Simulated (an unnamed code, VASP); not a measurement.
SiC in VASP and in the unnamed code

Contents of POSCAR:

```
SiC
1.0
    3.2020000000      0.0000000000      0.0000000000
   -1.6010000000      2.7730133429      0.0000000000
    0.0000000000      0.0000000000     28.0000000000
C Si
1 1
Direct
    0.3333333333      0.6666666667      0.5101964286
    0.6666666667      0.3333333333      0.4898035714
```

INCAR.step1

```
SYSTEM = SiC
ALGO = Normal
DIPOL = 0.5 0.5 0.500
EDIFF = 1E-5
ENCUT = 580
GGA = PE
GGA_COMPAT = .False.
IDIPOL = 3
ISMEAR = 0
LASPH = .True.
LCHARG = .False.
LDIPOL = .True.
LREAL = .False.
LWAVE = .True.
NBANDS = 11
NELM = 120
NELMDL = -8
PREC = Accurate
SIGMA = 0.02
```

INCAR.step2

```
SYSTEM = SiC
ALGO = Normal
DIPOL = 0.5 0.5 0.500
EDIFF = 1E-6
ENCUT = 580
GGA_COMPAT = .False.
IDIPOL = 3
ISIF = 2
ISMEAR = 0
ISTART = 1
LASPH = .True.
LCHARG = .False.
LDIPOL = .True.
LMIXTAU = .True.
LREAL = .False.
LWAVE = .False.
METAGGA = R2SCAN
NBANDS = 11
NELM = 120
PREC = Accurate
SIGMA = 0.02
```

Contents of KPOINTS:

```
k-points
0
Gamma
  9 9 1
  0 0 0
```

Input for the unnamed code:

```yaml
crystal:
  lattice:
    - [3.202, 0.0, 0.0]
    - [-1.601, 2.7730133429, 0.0]
    - [0.0, 0.0, 28.0]
  atoms:
    - { symbol: C, position: [0.3333333333, 0.6666666667, 0.5101964286] }
    - { symbol: Si, position: [0.6666666667, 0.3333333333, 0.4898035714] }
  periodic: [true, true, false]
basis:
  ecutwfc: 500
kpoints:
  mp_grid: { grid: [9, 9, 1] }
hamiltonian:
  xc: r2scan
scf:
  occupations: { method: gaussian, width: 0.02 }
output:
  forces: true
  stress: true
  eigenvalues: true
```

Alike in both runs: task single point; functional r2SCAN; k mesh 9 × 9 × 1; occupations gaussian, width 0.02 eV; no spin polarisation.

|  | VASP | unnamed code |
| --- | --- | --- |
| version | VASP 6.6.1 | unnamed code |
| potentials or method | VASP PAW PBE potentials, release 64 (C, Si), cutoff 580 eV | scalar-relativistic, plane waves, PAW |
| valence electrons in the cell | 8 | 8 |

|  | VASP | unnamed code | unnamed code less VASP |
| --- | --- | --- | --- |
| gap on the k mesh at the Fermi level (eV) | 1.38 | 1.39 | +0.012 |
| least direct gap on the mesh (eV) | 1.38 | 1.39 | +0.012 |
| rms of the force components (eV/Å) | 2.156 | 2.152 | -0.0043 |

VASP's potentials were made for PBE, not for r2SCAN. Atom by atom the forces differ by 0.004 eV/Å (rms over components).

Time and hardware:

- unnamed code: 13 s of wall time on 1 thread of an Arm Neoverse V1, started by `dft run input.yaml --threads 1 --pin off --max-ram 3072MiB --backend cpu --events-out ev --progress --plain --runs-dir out`.

Each time is that of a single run on a host shared with other jobs, which can slow it. A run may also have computed things that aren't shown. The unnamed code was a development build. These times show the scale of the cost.
